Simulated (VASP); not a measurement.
Al4B3Sb: single point with PBE

Crystal: Al4B3Sb.

```
Al B Sb
1.0
     5.57578    0.00000    0.00000
     0.00000    5.57578    0.00000
     0.00000    0.00000    4.46339
Al B Sb
4 3 1
Cartesian
  4.1322 4.1322 4.3680
  1.4436 1.4436 4.3680
  1.4436 4.1322 4.3680
  4.1322 1.4436 4.3680
  2.7879 2.7879 3.3017
  2.7879 0.0000 0.7675
  0.0000 2.7879 0.7675
  0.0000 0.0000 2.3306
```

The cell was generated, and may not be a known phase.

```yaml
Program: VASP 6.6.1
Task: single point
Functional: PBE
Potentials_or_basis: VASP PAW PBE potentials, release 64 (Al, B, Sb)
Cutoff: 500 eV
k_mesh: 3 × 3 × 4
Occupations: gaussian, width 0.2 eV
Spin: no spin polarisation
Dipole_correction: no
Further_INCAR_settings: ALGO = Normal; EDIFF = 1e-06; NBANDS = 23
```

The pressure is 0.4 GPa, the largest force is 0.045 eV/Å and the band gap on the k mesh is zero (bands 13 and 14 overlap by 0.60 eV).

Forces in eV/Å, atoms in the order of the input:
```
Al  -0.008 -0.008  0.006
Al   0.008  0.008  0.006
Al   0.008 -0.008  0.006
Al  -0.008  0.008  0.006
B    0.000  0.000 -0.013
B    0.000  0.000  0.018
B    0.000  0.000  0.018
Sb   0.000  0.000 -0.045
```

Stress tensor (GPa, compression positive):
```
0.56 0.00 0.00
0.00 0.56 0.00
0.00 0.00 0.11
```

Levels at points of the mesh, in eV from the Fermi level:
```csv
k point,band 10,band 11,band 12,band 13,band 14,band 15,band 16,band 17
"(0.00, 0.00, 0.00)",-0.59,-0.21,-0.21,0.26,0.33,0.86,1.24,1.24
"(0.00, 0.00, 0.50)",-2.21,-2.21,-1.51,-1.37,0.15,0.15,0.50,1.77
```

Run time: 28 s on 1 thread of Intel Xeon 8481C, with other jobs on the host, peak memory 0.25 GiB.

Caveat: the k points lie up to 0.38 Å⁻¹ apart, too coarse for converged energies and pressures of a metal; semilocal functionals underestimate gaps, and a narrow one can read as zero; spin-orbit coupling is left out, which moves the levels of the heavy elements.
